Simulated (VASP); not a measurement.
# ZrB2 (P6/mmm) in VASP: single point with PBE

Aim: the single point of ZrB2 with PBE.

All numbers are computed with VASP 6.6.1; they aren't measurements. Logs are shortened: lines on timing, memory, paths and dates and some standing lists are left out, and cuts for length are marked.

### Step 1. The cell of the first run

It takes space group P6/mmm (No. 191, hexagonal). The conventional cell has a = 3.168 Å, b = 3.168 Å, c = 3.538 Å, α = 90.00°, β = 90.00°, γ = 120.00°. Within 3.4 Å of Zr (site symmetry 6/mmm) lie 12 B at 2.54 Å and 6 Zr at 3.17 Å. Within 2.4 Å of B (site symmetry -6m2) lie 3 B at 1.83 Å.

### Step 2. Single point, PBE

INCAR

```
ALGO = Normal ; EDIFF = 1E-6
ENCUT = 500 ; GGA = PE
GGA_COMPAT = F ; ISIF = 2
ISMEAR = -1 ; LASPH = T
LCHARG = F ; LREAL = F
LWAVE = F ; NBANDS = 90
NELM = 120 ; PREC = Accurate
SIGMA = 0.05
```

KPOINTS

```
k-points
0
Gamma
  6 6 4
```

POSCAR

```
ZrB2
1.0
    6.3358249905      0.0000000000      0.0000000000
   -3.1679124952      5.4869853957      0.0000000000
    0.0000000000      0.0000000000      7.0753153890
Zr B
8 16
Direct
    1.0000000000      0.0000000000      0.0000000000
    1.0000000000      0.0000000000      0.5000000000
    1.0000000000      0.5000000000      0.0000000000
    1.0000000000      0.5000000000      0.5000000000
    0.5000000000      0.0000000000      0.0000000000
    0.5000000000      0.0000000000      0.5000000000
    0.5000000000      0.5000000000      0.0000000000
    0.5000000000      0.5000000000      0.5000000000
    0.1666666667      0.3333333333      0.2500000000
    0.3333333333      0.1666666667      0.2500000000
    0.1666666667      0.3333333333      0.7500000000
    0.3333333333      0.1666666667      0.7500000000
    0.1666666667      0.8333333333      0.2500000000
    0.3333333333      0.6666666667      0.2500000000
    0.1666666667      0.8333333333      0.7500000000
    0.3333333333      0.6666666667      0.7500000000
    0.6666666667      0.3333333333      0.2500000000
    0.8333333333      0.1666666667      0.2500000000
    0.6666666667      0.3333333333      0.7500000000
    0.8333333333      0.1666666667      0.7500000000
    0.6666666667      0.8333333333      0.2500000000
    0.8333333333      0.6666666667      0.2500000000
    0.6666666667      0.8333333333      0.7500000000
    0.8333333333      0.6666666667      0.7500000000
```

Potentials or basis: VASP PAW PBE potentials, release 64 (Zr_sv, B).

Run with:

```bash
$ cat potpaw_PBE.64/Zr_sv/POTCAR potpaw_PBE.64/B/POTCAR > POTCAR
$ mpirun -np 1 vasp_std > vasp.out
```

OUTCAR:

```text
EDIFF = 1E-6
   ENCUT = 500
   GGA = PE
   ISIF = 2
   ISMEAR = -1
   LASPH = T
   LREAL = F
   NELM = 120
   PREC = Accurate

 ion  position               nearest neighbor table
   1  0.000  0.000  0.000-   9 2.54  11 2.54  22 2.54  24 2.54  21 2.54  10 2.54  23 2.54  12 2.54
                            13 2.54  15 2.54  18 2.54  20 2.54   3 3.17   3 3.17   5 3.17   5 3.17
   2  0.000  0.000  0.500-   9 2.54  11 2.54  22 2.54  24 2.54  21 2.54  10 2.54  23 2.54  12 2.54
                            13 2.54  15 2.54  18 2.54  20 2.54   4 3.17   4 3.17   6 3.17   6 3.17
   3  0.000  0.500  0.000-  13 2.54  15 2.54  18 2.54  20 2.54  17 2.54  14 2.54  19 2.54  16 2.54
                             9 2.54  11 2.54  22 2.54  24 2.54   1 3.17   1 3.17   7 3.17   7 3.17
   4  0.000  0.500  0.500-  13 2.54  15 2.54  18 2.54  20 2.54  17 2.54  14 2.54  19 2.54  16 2.54
                             9 2.54  11 2.54  22 2.54  24 2.54   2 3.17   2 3.17   8 3.17   8 3.17
   5  0.500  0.000  0.000-  14 2.54  16 2.54  17 2.54  19 2.54  15 2.54  18 2.54  13 2.54  20 2.54
                            10 2.54  12 2.54  21 2.54  23 2.54   7 3.17   7 3.17   1 3.17   1 3.17
   6  0.500  0.000  0.500-  14 2.54  16 2.54  17 2.54  19 2.54  15 2.54  18 2.54  13 2.54  20 2.54
                            10 2.54  12 2.54  21 2.54  23 2.54   8 3.17   8 3.17   2 3.17   2 3.17
   7  0.500  0.500  0.000-  10 2.54  12 2.54  21 2.54  23 2.54  11 2.54  22 2.54   9 2.54  24 2.54
                            14 2.54  16 2.54  17 2.54  19 2.54   5 3.17   5 3.17   3 3.17   3 3.17
   8  0.500  0.500  0.500-  10 2.54  12 2.54  21 2.54  23 2.54  11 2.54  22 2.54   9 2.54  24 2.54
                            14 2.54  16 2.54  17 2.54  19 2.54   6 3.17   6 3.17   4 3.17   4 3.17
   9  0.167  0.333  0.250-  10 1.83  14 1.83  18 1.83   2 2.54   1 2.54   8 2.54   7 2.54   4 2.54
                             3 2.54
  10  0.333  0.167  0.250-   9 1.83  13 1.83  17 1.83   8 2.54   7 2.54   2 2.54   1 2.54   6 2.54
                             5 2.54
  11  0.167  0.333  0.750-  12 1.83  16 1.83  20 1.83   2 2.54   1 2.54   8 2.54   7 2.54   4 2.54
                             3 2.54
[... 9 lines left out ...]
                             7 2.54
  17  0.667  0.333  0.250-  18 1.83  22 1.83  10 1.83   6 2.54   5 2.54   4 2.54   3 2.54   8 2.54
                             7 2.54
  18  0.833  0.167  0.250-  17 1.83  21 1.83   9 1.83   4 2.54   3 2.54   6 2.54   5 2.54   2 2.54
                             1 2.54
  19  0.667  0.333  0.750-  20 1.83  24 1.83  12 1.83   6 2.54   5 2.54   4 2.54   3 2.54   8 2.54
                             7 2.54
  20  0.833  0.167  0.750-  19 1.83  23 1.83  11 1.83   4 2.54   3 2.54   6 2.54   5 2.54   2 2.54
                             1 2.54
  21  0.667  0.833  0.250-  22 1.83  18 1.83  14 1.83   8 2.54   7 2.54   2 2.54   1 2.54   6 2.54
                             5 2.54
  22  0.833  0.667  0.250-  21 1.83  17 1.83  13 1.83   2 2.54   1 2.54   8 2.54   7 2.54   4 2.54
                             3 2.54
  23  0.667  0.833  0.750-  24 1.83  20 1.83  16 1.83   8 2.54   7 2.54   2 2.54   1 2.54   6 2.54
                             5 2.54
  24  0.833  0.667  0.750-  23 1.83  19 1.83  15 1.83   2 2.54   1 2.54   8 2.54   7 2.54   4 2.54
                             3 2.54

  LATTYP: Found a hexagonal cell.
 ALAT       =     6.3358249905
 C/A-ratio  =     1.1167157236

  Lattice vectors:

 A1 = (   6.3358249905,   0.0000000000,   0.0000000000)
 A2 = (  -3.1679124952,   5.4869853957,   0.0000000000)
 A3 = (   0.0000000000,   0.0000000000,   7.0753153890)

Analysis of symmetry for initial positions (statically):
=====================================================================
 Subroutine PRICEL returns following result:

  LATTYP: Found a hexagonal cell.
 ALAT       =     3.1679124952
 C/A-ratio  =     1.1167157236

  Lattice vectors:

 A1 = (   3.1679124952,   0.0000000000,   0.0000000000)
 A2 = (  -1.5839562476,   2.7434926978,   0.0000000000)
 A3 = (   0.0000000000,   0.0000000000,   3.5376576945)

   8 primitive cells build up your supercell.

 Routine SETGRP: Setting up the symmetry group for a
 hexagonal supercell.

 Subroutine GETGRP returns: Found 24 space group operations
 (whereof 24 operations were pure point group operations)
 out of a pool of 24 trial point group operations.

The static configuration has the point symmetry D_6h.

Analysis of symmetry for dynamics (positions and initial velocities):
=====================================================================
 Subroutine PRICEL returns following result:

  LATTYP: Found a hexagonal cell.
 ALAT       =     3.1679124952
 C/A-ratio  =     1.1167157236

  Lattice vectors:

 A1 = (   3.1679124952,   0.0000000000,   0.0000000000)
 A2 = (  -1.5839562476,   2.7434926978,   0.0000000000)
 A3 = (   0.0000000000,   0.0000000000,   3.5376576945)

   8 primitive cells build up your supercell.

 Routine SETGRP: Setting up the symmetry group for a
 hexagonal supercell.

 Subroutine GETGRP returns: Found 24 space group operations
 (whereof 24 operations were pure point group operations)
 out of a pool of 24 trial point group operations.

The dynamic configuration has the point symmetry D_6h.

 Subroutine INISYM returns: Found 24 space group operations
 (whereof 24 operations are pure point group operations),
 and found     8 'primitive' translations

----------------------------------------------------------------------------------------

                                     Primitive cell

  volume of cell :      30.7463

  direct lattice vectors                    reciprocal lattice vectors
     3.167912495  0.000000000  0.000000000     0.315665285  0.182249437  0.000000000
    -1.583956248  2.743492698  0.000000000     0.000000000  0.364498874  0.000000000
     0.000000000  0.000000000  3.537657694     0.000000000  0.000000000  0.282672911

  length of vectors
     3.167912495  3.167912495  3.537657694     0.364498874  0.364498874  0.282672911

  position of ions in fractional coordinates (direct lattice)
     0.000000000  0.000000000  0.000000000
     0.333333333  0.666666667  0.500000000
     0.666666667  0.333333333  0.500000000

  ion indices of the primitive-cell ions
   primitive index   ion index
                 1           1
                 2          13
                 3          18

----------------------------------------------------------------------------------------

 KPOINTS: k-points

Automatic generation of k-mesh.
 Grid dimensions read from file:
 generate k-points for:    6    6    4

 Generating k-lattice:

  Cartesian coordinates                     Fractional coordinates (reciprocal lattice)
     0.026305440  0.015187453  0.000000000     0.166666667  0.000000000  0.000000000
     0.000000000  0.030374906  0.000000000     0.000000000  0.166666667  0.000000000
     0.000000000  0.000000000  0.035334114     0.000000000  0.000000000  0.250000000

  Length of vectors
     0.030374906  0.030374906  0.035334114

  Shift w.r.t. Gamma in fractional coordinates (k-lattice)
     0.000000000  0.000000000  0.000000000

 Subroutine IBZKPT returns following result:
 ===========================================

 Found     21 irreducible k-points:

 Following reciprocal coordinates:
            Coordinates               Weight
  0.000000  0.000000  0.000000      1.000000
  0.166667  0.000000  0.000000      6.000000
  0.333333  0.000000  0.000000      6.000000
  0.500000  0.000000  0.000000      3.000000
  0.166667  0.166667  0.000000      6.000000
  0.333333  0.166667  0.000000     12.000000
[... 13 lines left out ...]
  0.333333  0.166667  0.500000     12.000000
  0.333333  0.333333  0.500000      2.000000
   k-points           NKPTS =     21   k-points in BZ     NKDIM =     21   number of bands    NBANDS=     90
   number of dos      NEDOS =    301   number of ions     NIONS =     24
   total plane-waves  NPLWV = 124416
   dimension x,y,z NGX =    48 NGY =   48 NGZ =   54
   dimension x,y,z NGXF=    96 NGYF=   96 NGZF=  108
   ions per type =               8  16
   NGX,Y,Z   is equivalent  to a cutoff of  12.59, 12.59, 12.69 a.u.
   NGXF,Y,Z  is equivalent  to a cutoff of  25.19, 25.19, 25.38 a.u.
 SYSTEM =  unknown system
   PREC   = accura    normal or accurate (medium, high low for compatibility)
   ISTART =      0    job   : 0-new  1-cont  2-samecut
   ICHARG =      2    charge: 1-file 2-atom 10-const
   ISPIN  =      1    spin polarized calculation?
   LNONCOLLINEAR =      F non collinear calculations
   LSORBIT =      F    spin-orbit coupling
   LASPH  =      T    aspherical Exc in radial PAW
   ENCUT  =  500.0 eV  36.75 Ry    6.06 a.u.  11.55 11.55 12.90*2*pi/ulx,y,z
   NELM   =    120;   NELMIN=  2; NELMDL= -5     # of ELM steps
   EDIFF  = 0.1E-05   stopping-criterion for ELM
   LREAL  =      F    real-space projection
   EDIFFG = 0.1E-04   stopping-criterion for IOM
   NSW    =      0    number of steps for IOM
   IBRION =     -1    ionic relax: 0-MD 1-quasi-New 2-CG
   NFREE  =      0    steps in history (QN), initial steepest desc. (CG)
   ISIF   =      2    stress and relaxation
   ISYM   =      2    0-nonsym 1-usesym 2-fastsym
   POTIM  = 0.5000    time-step for ionic-motion
   TEBEG  =    0.0;   TEEND  =   0.0 temperature during run
   PSTRESS=    0.0 pullay stress
   NELECT =     144.0000    total number of electrons
   NUPDOWN=      -1.0000    fix difference up-down
   EMIN   =  10.00;   EMAX   =-10.00  energy-range for DOS
   EFERMI =   0.00;   METHOD = LEGACY
   ISMEAR =    -1;   SIGMA  =   0.05  broadening in eV -4-tet -1-fermi 0-gaus
   EFERMI_NEDOS =   21; number of points for ismear=-14 and -15
   IALGO  =     38    algorithm
   IMIX   =      4    mixing-type and parameters
     AMIX     =   0.40;   BMIX     =  1.00
     AMIX_MAG =   1.60;   BMIX_MAG =  1.00
  volume/ion in A,a.u.               =      10.25        69.16
  Fermi-wavevector in a.u.,A,eV,Ry     =   1.369519  2.588016 25.518847  1.875582
  Thomas-Fermi vector in A             =   2.495387
   LORBIT       =      0    0 simple, 1 ext, 2 COOP (PROOUT), +10 PAW based schemes
   GGA     = PE    functional components
   LHFCALC =     F    Hartree Fock is set to
   AEXX    =    0.0000 exact exchange contribution
   IVDW    =     0    specifies the selected vdW correction
   LEPSILON=     F    determine dielectric tensor
   LRPA    =     F    only Hartree local field effects (RPA)
 non-spin polarized calculation
  energy-cutoff  :      500.00
  volume of cell :      245.97
 maximum number of plane-waves:      6276
 NGX is ok and might be reduce to    48

 number of electron     143.9999998 magnetization

 Free energy of the ion-electron system (eV)
  ---------------------------------------------------
  ext. energy  EPLUGINS =         0.00000000
  ---------------------------------------------------
  free energy    TOTEN  =      -199.85983128 eV

  energy without entropy =     -199.84973846  energy(sigma->0) =     -199.85478487

 E-fermi :  10.4555     XC(G=0): -12.4430

 val. band max:       10.4555142588   @ k =   0.3333   0.3333   0.2500
 cond. band min:      10.5900447765   @ k =   0.0000   0.0000   0.5000
 fundamental gap:      0.1345305177
 Fermi energy:        10.4555204160

 k-point     1 :       0.0000    0.0000    0.0000
  band No.  band energies     occupation
      1     -38.1115      2.00000
      2     -38.0924      2.00000
      3     -37.9943      2.00000
      4     -37.9943      2.00000
      5     -37.9943      2.00000
      6     -37.9769      2.00000
[... 1816 lines left out ...]
     83      14.1430      0.00000
     84      14.1438      0.00000
 [bands above 84 left out]

------------------------ aborting loop because EDIFF is reached ----------------------------------------

  FORCE on cell =-STRESS in cart. coord.  units (eV):
  Direction    XX          YY          ZZ          XY          YZ          ZX
  --------------------------------------------------------------------------------------
  -------------------------------------------------------------------------------------
  Total        1.1906517      1.1906517      1.8973758      0.0000000      0.0000000      0.0000000
  in kB        7.7555491      7.7555491     12.3589379      0.0000000      0.0000000      0.0000000
  external PRESSURE =       9.2900121 kB  Pullay stress =       0.0000000 kB

 VOLUME and BASIS-vectors are now :
 -----------------------------------------------------------------------------
  energy-cutoff  :      500.00
  volume of cell :      245.97
      direct lattice vectors                 reciprocal lattice vectors
     6.335824990  0.000000000  0.000000000     0.157832642  0.091124719  0.000000000
    -3.167912495  5.486985396  0.000000000     0.000000000  0.182249437  0.000000000
     0.000000000  0.000000000  7.075315389     0.000000000  0.000000000  0.141336456

 POSITION                                       TOTAL-FORCE (eV/Angst)
 -----------------------------------------------------------------------------------
      0.00000      0.00000      0.00000         0.000000     -0.000000     -0.000000
      0.00000      0.00000      3.53766         0.000000     -0.000000     -0.000000
     -1.58396      2.74349      0.00000         0.000000     -0.000000      0.000000
     -1.58396      2.74349      3.53766         0.000000     -0.000000     -0.000000
      3.16791      0.00000      0.00000         0.000000     -0.000000      0.000000
      3.16791      0.00000      3.53766         0.000000     -0.000000      0.000000
[... 16 lines left out ...]
      1.58396      4.57249      5.30649         0.000000      0.000000      0.000000
      3.16791      3.65799      5.30649        -0.000000      0.000000      0.000000
 -----------------------------------------------------------------------------------
    total drift:                               -0.000000      0.000000      0.000000

  FREE ENERGIE OF THE ION-ELECTRON SYSTEM (eV)
  ---------------------------------------------------
  free  energy   TOTEN  =      -199.8598312757 eV

  energy  without entropy=     -199.8497384591  energy(sigma->0) =     -199.85478487
```

Run time: 12 min. Hardware: 1 thread of Oxide Virtual Turin-like, shared host; peak memory 0.49 GiB.

Results:

```yaml
Free_energy: -199.8598 eV
Pressure: 0.9 GPa
Band_gap_on_the_k_mesh: zero (bands 72 and 73 overlap by 1.04 eV)
```

The gap in the log of VASP goes by the Fermi energy; the results here count the filled bands.